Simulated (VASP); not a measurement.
Write the native input for VASP 6.6.1 that does the following.

| Item | Value |
| --- | --- |
| Task | single point |
| Functional | r2SCAN |
| Potentials or basis | VASP PAW PBE potentials, release 64 (Re, Hg) |
| Cutoff | 580 eV |
| k mesh | 5 × 5 × 5, shifted |
| Occupations | fermi-dirac, width 0.1 eV |
| Spin | no spin polarisation |
| Dipole correction | no |
| Further INCAR settings | ALGO = Normal; EDIFF = 1e-06; NBANDS = 16 |

Crystal: ReHg.

```xyz
2
Lattice="-0.0200 3.3698 3.3127 3.2726 -0.0074 3.3000 3.3035 3.3880 -0.0383" Properties=species:S:1:pos:R:3 pbc="T T T"
Re    3.3674    0.2492    3.1945
Hg    1.7038    1.6412    1.4881
```

The input as run:

POSCAR

```
ReHg
1.0
   -0.0200460000      3.3698120000      3.3126790000
    3.2726440000     -0.0074050000      3.3000390000
    3.3035030000      3.3880310000     -0.0382640000
Re Hg
1 1
Direct
    0.0080560000      0.9607040000      0.0676510000
    0.2100520000      0.2432900000      0.2760200000
```

INCAR.step1

```
SYSTEM = ReHg
  PREC = Accurate
  ENCUT = 580
  ISMEAR = -1
  SIGMA = 0.1
  LREAL = .FALSE.
  LASPH = .TRUE.
  NELM = 120
  NBANDS = 16
  GGA = PE
  ALGO = Normal
  EDIFF = 1E-5
  LWAVE = .TRUE.
  LCHARG = .FALSE.
  GGA_COMPAT = .FALSE.
```

INCAR.step2

```
SYSTEM = ReHg
  PREC = Accurate
  ENCUT = 580
  EDIFF = 1E-6
  ISMEAR = -1
  SIGMA = 0.1
  LREAL = .FALSE.
  LASPH = .TRUE.
  NELM = 120
  ALGO = Normal
  ISIF = 2
  LWAVE = .FALSE.
  LCHARG = .FALSE.
  METAGGA = R2SCAN
  LMIXTAU = .TRUE.
  NBANDS = 16
  ISTART = 1
  GGA_COMPAT = .FALSE.
```

KPOINTS

```
Automatic mesh
0
Gamma
  5 5 5
  0.5 0 0.5
```

Potentials or basis: VASP PAW PBE potentials, release 64 (Re, Hg).

The run is started by

```console
$ cat potpaw_PBE.64/Re/POTCAR potpaw_PBE.64/Hg/POTCAR > POTCAR
$ cp INCAR.step1 INCAR
$ mpirun -np 1 vasp_std > vasp.out
$ cp INCAR.step2 INCAR
$ mpirun -np 1 vasp_std > vasp.out
```

Results of the run:

| Property | Result |
| --- | --- |
| Pressure | -10.6 GPa |
| Largest force | 0.621 eV/Å |
| Band gap on the k mesh | zero (an odd number of electrons rules out a gap without spin polarisation) |

Caveat: the cell stands under tension; the PAW data sets were made with another functional, which shifts forces and pressure a little; spin-orbit coupling is left out, which moves the levels of the heavy elements.

Wall time 32 min on 1 thread of Intel Xeon 8481C, with other jobs on the host, peak memory 0.33 GiB.
